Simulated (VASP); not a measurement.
# BaTiO3 (Amm2) in VASP: single point with r2SCAN

Aim: the single point of BaTiO3 with r2SCAN.

Program: VASP 6.6.1. These are calculated values, not measurements. Logs are shortened: lines on timing, memory, paths and dates and some standing lists are left out, and cuts for length are marked.

## (1) The cell of the first run

The structure is orthorhombic, space group Amm2 (No. 38). The conventional cell has a = 3.984 Å, b = 5.674 Å, c = 5.692 Å, α = 90.00°, β = 90.00°, γ = 90.00°. Ba (site symmetry mm2) has 12 O at 2.80 to 2.89 Å and 8 Ti at 3.44 to 3.51 Å within 3.7 Å. Within 2.6 Å of Ti (site symmetry mm2) lie 6 O at 1.95 to 2.07 Å. O (site symmetry mm2) has 2 Ti at 1.99 Å within 2.6 Å. Within 2.6 Å of O (site symmetry m) lie 2 Ti at 1.95 to 2.07 Å.

## (2) Single point, r2SCAN

POSCAR

```
BaTiO3
1.0
    3.9841000000      0.0000000000      0.0000000000
    0.0000000000      2.8370500000      2.8458000000
    0.0000000000     -2.8370500000      2.8458000000
Ba Ti O
1 1 3
Direct
    0.0000000000      0.0000000000      0.0000000000
    0.5000000000      0.5079000000      0.5079000000
    0.0000000000      0.4921000000      0.4921000000
    0.5000000000      0.5025100000      0.9937100000
    0.5000000000      0.9937100000      0.5025100000
```

INCAR.step1

```
ALGO = Normal
EDIFF = 1E-4
ENCUT = 520
GGA = PE
ISMEAR = 0
LASPH = T
LCHARG = F
LREAL = F
LWAVE = T
NBANDS = 28
NELM = 80
PREC = Accurate
SIGMA = 0.02
```

INCAR.step2

```
ALGO = Normal
EDIFF = 1E-6
ENCUT = 520
ISIF = 2
ISMEAR = 0
ISTART = 1
LASPH = T
LCHARG = T
LELF = T
LMIXTAU = T
LREAL = F
LVHAR = T
LWAVE = F
METAGGA = R2SCAN
NBANDS = 28
NELM = 80
PREC = Accurate
SIGMA = 0.02
```

KPOINTS

```
k-points
0
Gamma
  8 8 8
```

Potentials or basis: VASP PAW PBE potentials, release 64 (Ba_sv, Ti_sv, O).

Command:

```sh
cat potpaw_PBE.64/Ba_sv/POTCAR potpaw_PBE.64/Ti_sv/POTCAR potpaw_PBE.64/O/POTCAR > POTCAR
cp INCAR.step1 INCAR
mpirun -np 1 vasp_std > vasp.out
cp INCAR.step2 INCAR
mpirun -np 1 vasp_std > vasp.out
```

OUTCAR:

```text
EDIFF = 1E-6
   ENCUT = 520
   ISIF = 2
   ISMEAR = 0
   ISTART = 1
   LASPH = T
   LREAL = F
   METAGGA = R2SCAN
   NELM = 80
   PREC = Accurate

 ion  position               nearest neighbor table
   1  0.000  0.000  0.000-   3 2.80   4 2.82   5 2.82   4 2.82   5 2.82   4 2.84   5 2.84   5 2.84
                             4 2.84   3 2.84   3 2.84   3 2.89   2 3.44   2 3.44   2 3.47   2 3.47
   2  0.500  0.508  0.508-   4 1.95   5 1.95   3 1.99   3 1.99   5 2.07   4 2.07   1 3.44   1 3.44
                             1 3.47   1 3.47   1 3.47   1 3.47   1 3.51   1 3.51
   3  0.000  0.492  0.492-   2 1.99   2 1.99   1 2.80   1 2.84   1 2.84   1 2.89
   4  0.500  0.503  0.994-   2 1.95   2 2.07   1 2.82   1 2.82   1 2.84   1 2.84
   5  0.500  0.994  0.503-   2 1.95   2 2.07   1 2.82   1 2.82   1 2.84   1 2.84

  LATTYP: Found a base centered orthorhombic cell.
 ALAT       =     5.6741000000
 B/A-ratio  =     1.0030841896
 C/A-ratio  =     0.7021554079

  Lattice vectors:

 A1 = (   0.0000000000,   2.8370500000,  -2.8458000000)
 A2 = (   0.0000000000,   2.8370500000,   2.8458000000)
 A3 = (   3.9841000000,   0.0000000000,   0.0000000000)

Analysis of symmetry for initial positions (statically):
=====================================================================
 Subroutine PRICEL returns:
 Original cell was already a primitive cell.

 Routine SETGRP: Setting up the symmetry group for a
 base centered orthorhombic supercell.

 Subroutine GETGRP returns: Found  4 space group operations
 (whereof  4 operations were pure point group operations)
 out of a pool of  8 trial point group operations.

The static configuration has the point symmetry C_2v.

Analysis of symmetry for dynamics (positions and initial velocities):
=====================================================================
 Subroutine PRICEL returns:
 Original cell was already a primitive cell.

 Routine SETGRP: Setting up the symmetry group for a
 base centered orthorhombic supercell.

 Subroutine GETGRP returns: Found  4 space group operations
 (whereof  4 operations were pure point group operations)
 out of a pool of  8 trial point group operations.

The dynamic configuration has the point symmetry C_2v.

 Subroutine INISYM returns: Found  4 space group operations
 (whereof  4 operations are pure point group operations),
 and found     1 'primitive' translations

----------------------------------------------------------------------------------------

                                     Primitive cell

  volume of cell :      64.3327

  direct lattice vectors                    reciprocal lattice vectors
     3.984100000  0.000000000  0.000000000     0.250997716  0.000000000  0.000000000
     0.000000000  2.837050000  2.845800000     0.000000000  0.176239404  0.175697519
     0.000000000 -2.837050000  2.845800000     0.000000000 -0.176239404  0.175697519

  length of vectors
     3.984100000  4.018386535  4.018386535     0.250997716  0.248857280  0.248857280

  position of ions in fractional coordinates (direct lattice)
     0.000000000  0.000000000  0.000000000
     0.500000000  0.507900000  0.507900000
     0.000000000  0.492100000  0.492100000
     0.500000000  0.502510000  0.993710000
     0.500000000  0.993710000  0.502510000

  ion indices of the primitive-cell ions
   primitive index   ion index
                 1           1
                 2           2
                 3           3
                 4           4
                 5           5

----------------------------------------------------------------------------------------

 KPOINTS: k-points

Automatic generation of k-mesh.
 Grid dimensions read from file:
 generate k-points for:    8    8    8

 Generating k-lattice:

  Cartesian coordinates                     Fractional coordinates (reciprocal lattice)
     0.031374714  0.000000000  0.000000000     0.125000000  0.000000000  0.000000000
     0.000000000  0.022029925  0.021962190     0.000000000  0.125000000  0.000000000
     0.000000000 -0.022029925  0.021962190     0.000000000  0.000000000  0.125000000

  Length of vectors
     0.031374714  0.031107160  0.031107160

  Shift w.r.t. Gamma in fractional coordinates (k-lattice)
     0.000000000  0.000000000  0.000000000

 Subroutine IBZKPT returns following result:
 ===========================================

 Found    105 irreducible k-points:

 Following reciprocal coordinates:
            Coordinates               Weight
  0.000000  0.000000  0.000000      1.000000
  0.125000  0.000000  0.000000      2.000000
  0.250000  0.000000  0.000000      2.000000
  0.375000  0.000000  0.000000      2.000000
  0.500000  0.000000  0.000000      1.000000
  0.000000  0.125000  0.000000      4.000000
[... 16 lines left out ...]
  0.250000  0.500000  0.000000      4.000000
  0.375000  0.500000  0.000000      4.000000
 [... further k-points ...]
   k-points           NKPTS =    105   k-points in BZ     NKDIM =    105   number of bands    NBANDS=     28
   number of dos      NEDOS =    301   number of ions     NIONS =      5
   total plane-waves  NPLWV =  27000
   dimension x,y,z NGX =    30 NGY =   30 NGZ =   30
   dimension x,y,z NGXF=    60 NGYF=   60 NGZF=   60
   ions per type =               1   1   3
   NGX,Y,Z   is equivalent  to a cutoff of  12.52, 12.41, 12.41 a.u.
   NGXF,Y,Z  is equivalent  to a cutoff of  25.04, 24.82, 24.82 a.u.
 SYSTEM =  unknown system
   PREC   = accura    normal or accurate (medium, high low for compatibility)
   ISTART =      1    job   : 0-new  1-cont  2-samecut
   ICHARG =      0    charge: 1-file 2-atom 10-const
   ISPIN  =      1    spin polarized calculation?
   LNONCOLLINEAR =      F non collinear calculations
   LSORBIT =      F    spin-orbit coupling
   LASPH  =      T    aspherical Exc in radial PAW
   ENCUT  =  520.0 eV  38.22 Ry    6.18 a.u.   7.41  7.47  7.47*2*pi/ulx,y,z
   NELM   =     80;   NELMIN=  2; NELMDL=  0     # of ELM steps
   EDIFF  = 0.1E-05   stopping-criterion for ELM
   LREAL  =      F    real-space projection
   EDIFFG = 0.1E-04   stopping-criterion for IOM
   NSW    =      0    number of steps for IOM
   IBRION =     -1    ionic relax: 0-MD 1-quasi-New 2-CG
   NFREE  =      0    steps in history (QN), initial steepest desc. (CG)
   ISIF   =      2    stress and relaxation
   ISYM   =      2    0-nonsym 1-usesym 2-fastsym
   POTIM  = 0.5000    time-step for ionic-motion
   TEBEG  =    0.0;   TEEND  =   0.0 temperature during run
   PSTRESS=    0.0 pullay stress
   NELECT =      40.0000    total number of electrons
   NUPDOWN=      -1.0000    fix difference up-down
   EMIN   =  10.00;   EMAX   =-10.00  energy-range for DOS
   EFERMI =   0.00;   METHOD = LEGACY
   ISMEAR =     0;   SIGMA  =   0.02  broadening in eV -4-tet -1-fermi 0-gaus
   EFERMI_NEDOS =   21; number of points for ismear=-14 and -15
   IALGO  =     38    algorithm
   IMIX   =      4    mixing-type and parameters
     AMIX     =   0.40;   BMIX     =  1.00
     AMIX_MAG =   1.60;   BMIX_MAG =  1.00
  volume/ion in A,a.u.               =      12.87        86.83
  Fermi-wavevector in a.u.,A,eV,Ry     =   1.397283  2.640482 26.564002  1.952399
  Thomas-Fermi vector in A             =   2.520554
   LORBIT       =      0    0 simple, 1 ext, 2 COOP (PROOUT), +10 PAW based schemes
   METAGGA = R2SCAN    functional components
   LHFCALC =     F    Hartree Fock is set to
   AEXX    =    0.0000 exact exchange contribution
   IVDW    =     0    specifies the selected vdW correction
   LEPSILON=     F    determine dielectric tensor
   LRPA    =     F    only Hartree local field effects (RPA)
 non-spin polarized calculation
 Gauss-broadening in eV      SIGMA  =   0.02
  energy-cutoff  :      520.00
  volume of cell :       64.33
 maximum number of plane-waves:      1761
 NGX is ok and might be reduce to    30

 number of electron      39.9999994 magnetization

 Free energy of the ion-electron system (eV)
  ---------------------------------------------------
  ext. energy  EPLUGINS =         0.00000000
  ---------------------------------------------------
  free energy    TOTEN  =       -74.23724426 eV

  energy without entropy =      -74.23724426  energy(sigma->0) =      -74.23724426

 E-fermi :   3.6380     XC(G=0): -11.8982

 val. band max:        3.5075425733   @ k =   0.5000   0.5000   0.5000
 cond. band min:       5.6887207909   @ k =   0.0000   0.0000   0.0000
 fundamental gap:      2.1811782176
 Fermi energy:         3.6380353435

 k-point     1 :       0.0000    0.0000    0.0000
  band No.  band energies     occupation
      1     -55.3491      2.00000
      2     -30.5131      2.00000
      3     -30.5110      2.00000
      4     -30.5072      2.00000
      5     -21.9783      2.00000
      6     -14.3482      2.00000
[... 20 lines left out ...]
     27       9.1478      0.00000
     28      11.7660      0.00000

 k-point     2 :       0.1250    0.0000    0.0000
  band No.  band energies     occupation
      1     -55.3489      2.00000
      2     -30.5163      2.00000
      3     -30.5128      2.00000
      4     -30.5107      2.00000
      5     -21.9595      2.00000
      6     -14.3493      2.00000
[... 20 lines left out ...]
     27       9.4455      0.00000
     28      12.1466      0.00000

 k-point     3 :       0.2500    0.0000    0.0000
  band No.  band energies     occupation
      1     -55.3485      2.00000
      2     -30.5378      2.00000
      3     -30.5121      2.00000
      4     -30.5099      2.00000
      5     -21.9133      2.00000
      6     -14.4046      2.00000
[... 20 lines left out ...]
     27      10.2337      0.00000
     28      12.5095      0.00000

 k-point     4 :       0.3750    0.0000    0.0000
  band No.  band energies     occupation
      1     -55.3481      2.00000
      2     -30.5593      2.00000
      3     -30.5113      2.00000
      4     -30.5092      2.00000
      5     -21.8660      2.00000
      6     -14.5067      2.00000
[... 578 lines left out ...]
     27      12.0135      0.00000
     28      12.6323      0.00000

 k-point    23 :       0.2500    0.5000    0.0000
  band No.  band energies     occupation
      1     -55.3474      2.00000
      2     -30.5655      2.00000
      3     -30.5353      2.00000
      4     -30.5091      2.00000
      5     -21.8114      2.00000
      6     -14.3175      2.00000
[... 20 lines left out ...]
     27      12.7901      0.00000
     28      12.8706      0.00000

 k-point    24 :       0.3750    0.5000    0.0000
  band No.  band energies     occupation
      1     -55.3470      2.00000
      2     -30.5643      2.00000
      3     -30.5563      2.00000
      4     -30.5084      2.00000
      5     -21.7812      2.00000
      6     -14.1117      2.00000
[... 20 lines left out ...]
     27      12.2123      0.00000
     28      13.8108      0.00000

 [... further k-points ...]

------------------------ aborting loop because EDIFF is reached ----------------------------------------

  FORCE on cell =-STRESS in cart. coord.  units (eV):
  Direction    XX          YY          ZZ          XY          YZ          ZX
  --------------------------------------------------------------------------------------
  -------------------------------------------------------------------------------------
  Total        0.5426888      0.2564388     -0.0471417      0.0000000      0.0000000      0.0000000
  in kB       13.5154291      6.3864966     -1.1740443      0.0000000      0.0000000      0.0000000
  external PRESSURE =       6.2426271 kB  Pullay stress =       0.0000000 kB

 VOLUME and BASIS-vectors are now :
 -----------------------------------------------------------------------------
  energy-cutoff  :      520.00
  volume of cell :       64.33
      direct lattice vectors                 reciprocal lattice vectors
     3.984100000  0.000000000  0.000000000     0.250997716  0.000000000  0.000000000
     0.000000000  2.837050000  2.845800000     0.000000000  0.176239404  0.175697519
     0.000000000 -2.837050000  2.845800000     0.000000000 -0.176239404  0.175697519

 POSITION                                       TOTAL-FORCE (eV/Angst)
 -----------------------------------------------------------------------------------
      0.00000      0.00000      0.00000         0.000000      0.000000      0.090623
      1.99205      0.00000      2.89076         0.000000      0.000000      0.158560
      0.00000      0.00000      2.80084         0.000000      0.000000      0.130103
      1.99205     -1.39356      4.25794         0.000000      0.005504     -0.189643
      1.99205      1.39356      4.25794         0.000000     -0.005504     -0.189643
 -----------------------------------------------------------------------------------
    total drift:                                0.000000     -0.000000      0.005624

  FREE ENERGIE OF THE ION-ELECTRON SYSTEM (eV)
  ---------------------------------------------------
  free  energy   TOTEN  =       -74.2372442585 eV

  energy  without entropy=      -74.2372442585  energy(sigma->0) =      -74.23724426
```

Run time: 18 min. Hardware: 1 thread of Intel Xeon 8259CL, shared host; peak memory 0.32 GiB.

What came out:

| Quantity | Value |
| --- | --- |
| Free energy | -74.2372 eV |
| Pressure | 0.6 GPa |
| Largest force | 0.190 eV/Å |
| Band gap on the k mesh | 2.18 eV (least direct gap 2.37 eV) |

Forces in eV/Å, atoms in the order of the input:
```
Ba   0.000  0.000  0.091
Ti   0.000  0.000  0.159
O    0.000  0.000  0.130
O    0.000  0.006 -0.190
O    0.000 -0.006 -0.190
```

Levels at points of the mesh, in eV from the valence-band top:
| k point | band 18 | band 19 | band 20 | band 21 | band 22 | band 23 |
| --- | --- | --- | --- | --- | --- | --- |
| (0.00, 0.00, 0.00) | -0.25 | -0.22 | -0.19 | 2.18 | 2.20 | 2.28 |
| (0.50, 0.00, 0.00) | -1.79 | -0.82 | -0.78 | 2.35 | 3.88 | 3.92 |
| (0.00, 0.50, 0.00) | -1.72 | -0.80 | -0.76 | 2.37 | 3.85 | 3.86 |
| (0.50, 0.50, 0.00) | -0.88 | -0.88 | -0.09 | 3.86 | 3.91 | 4.32 |
| (0.00, 0.50, 0.50) | -0.94 | -0.92 | -0.12 | 3.86 | 3.88 | 4.29 |
| (0.50, 0.50, 0.50) | -0.03 | 0.00 | 0.00 | 4.53 | 4.54 | 4.56 |

Caveat: the PAW data sets were made with another functional, which shifts forces and pressure a little; spin-orbit coupling is left out, which moves the levels of the heavy elements. r2SCAN opens gaps a little over a GGA but as a rule still falls short of measured ones.
